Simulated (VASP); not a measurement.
Set up this calculation in VASP 6.6.1, as the native input.

| Item | Value |
| --- | --- |
| Task | single point |
| Functional | PBE |
| Potentials or basis | VASP PAW PBE potentials, release 64 (Ti_sv, C) |
| Cutoff | 520 eV |
| k mesh | 2 × 2 × 2 |
| Occupations | gaussian, width 0.05 eV |
| Spin | collinear spin |
| Dipole correction | no |
| Further INCAR settings | LREAL = Auto; ALGO = Normal; EDIFF = 1e-07; NBANDS = 149 |

The structure of TiC53 (a cell with a defect) lies in POSCAR:

```
TiC53
1.0
    0.0000000000      5.3501100000      5.3501100000
    5.3501100000      0.0000000000      5.3501100000
    5.3501100000      5.3501100000      0.0000000000
Ti C
1 53
Direct
   -0.0003681407      0.0001475302     -0.0000659146
    0.0008000382      0.0013220289      0.3360885896
    0.0007950146      0.0013234520      0.6614412236
    0.0007973224      0.3362822802      0.0011322652
   -0.0012183292      0.3337514312      0.3335585566
    0.0007992010      0.3362857965      0.6614340899
    0.0008033039      0.6616328401      0.0011300519
    0.0007963934      0.6616345531      0.3360935196
   -0.0000097118      0.6666818038      0.6664903086
    0.3357550646      0.0013234615      0.0011313572
    0.3332215792     -0.0006903647      0.3335626969
    0.3357561609      0.0013268184      0.6614400768
    0.3332199090      0.3337456624     -0.0008819335
    0.3332220332      0.3337531740      0.3335561193
    0.3331820342      0.3337083558      0.6663793245
    0.3357588786      0.6616321456      0.0011320026
    0.3331835041      0.6665744708      0.3335172863
    0.3331828566      0.6665726296      0.6663829194
    0.6611076686      0.0013266805      0.0011289931
    0.6611072427      0.0013210702      0.3360894698
    0.6661572162      0.0005168484      0.6664882067
    0.6610997285      0.3362831153      0.0011349383
    0.6660512406      0.3337040493      0.3335136063
    0.6660478401      0.3337073200      0.6663821341
    0.6661574316      0.6666835315      0.0003255040
    0.6660487016      0.6665766120      0.3335138681
    0.6661550042      0.6666822067      0.6664904537
    0.0979696178      0.0984954431      0.0983036402
    0.0817951420      0.0823221783      0.4177643258
    0.0979673092      0.0984998402      0.7048808870
    0.0817971727      0.4179580097      0.0821315589
    0.0817959176      0.4179574850      0.4177645667
    0.0838469025      0.4166229372      0.7495902839
    0.0979698031      0.7050881068      0.0983015038
    0.0838485840      0.7497811907      0.4164328581
    0.0838486038      0.7497806976      0.7495916036
    0.4174301566      0.0823241790      0.0821331133
    0.4174311850      0.0823254253      0.4177621150
    0.4161010047      0.0843742676      0.7495872021
    0.4174245006      0.4179537318      0.0821332508
    0.4163584747      0.4168834015      0.4166891729
    0.4163564404      0.4168816809      0.7497222507
    0.4161023013      0.7497801132      0.0841838011
    0.4163570076      0.7499143815      0.4166912833
    0.4160989699      0.7497827818      0.7495889143
    0.7045750303      0.0984893334      0.0982935573
    0.7492601371      0.0843701720      0.4164263919
    0.7492549183      0.0843739486      0.7495897844
    0.7492556495      0.4166252973      0.0841798611
    0.7493883570      0.4168824232      0.4166900229
    0.7492543337      0.4166230027      0.7495923769
    0.7492622471      0.7497858303      0.0841790693
    0.7492559400      0.7497832687      0.4164341960
    0.7496128155      0.7501406098      0.7499498712
```

These files were run (other wordings do the same):

INCAR

```
SYSTEM = TiC53
  ALGO = Normal
  EDIFF = 1E-7
  ENCUT = 520
  GGA = PE
  ISIF = 2
  ISMEAR = 0
  ISPIN = 2
  LASPH = .True.
  LCHARG = .True.
  LELF = .True.
  LMAXMIX = 4
  LORBIT = 11
  LREAL = Auto
  LUSENCCL = .False.
  LVHAR = .True.
  LWAVE = .False.
  MAGMOM = 0.5 0 0 0 0 0 0 0 0 0 0 0 0 0 0 0 0 0 0 0 0 0 0 0 0 0 0 0.5 0 0.5 0 0 0 0.5 0 0 0 0 0 0 0 0 0 0 0 0.5 0 0 0 0 0 0 0 0
  NBANDS = 149
  NELM = 150
  PREC = Accurate
  SIGMA = 0.05
```

KPOINTS

```
k-points
0
Gamma
  2 2 2
  0 0 0
```

Potentials or basis: VASP PAW PBE potentials, release 64 (Ti_sv, C).

Run with:

```sh
$ cat potpaw_PBE.64/Ti_sv/POTCAR potpaw_PBE.64/C/POTCAR > POTCAR
$ mpirun -np 1 vasp_std > vasp.out
```

It gave:

- Pressure: 20.2 GPa
- Largest force: 0.108 eV/Å
- Band gap on the k mesh: 2.30 eV
- Net moment: 0.00 μB per cell
- Valence electrons inside the program's atomic spheres: Ti 11.38; C 2.61, 2.57, 2.58, 2.77 (each value once)

Caveat: the k points lie up to 0.51 Å⁻¹ apart.

Run time: 10 min on 1 × NVIDIA H100 80GB with 1 thread of Intel(R) Xeon(R) Platinum 8481C CPU @ 2.70GHz (Sapphire Rapids), on a shared host, peak memory 1.7 GiB.
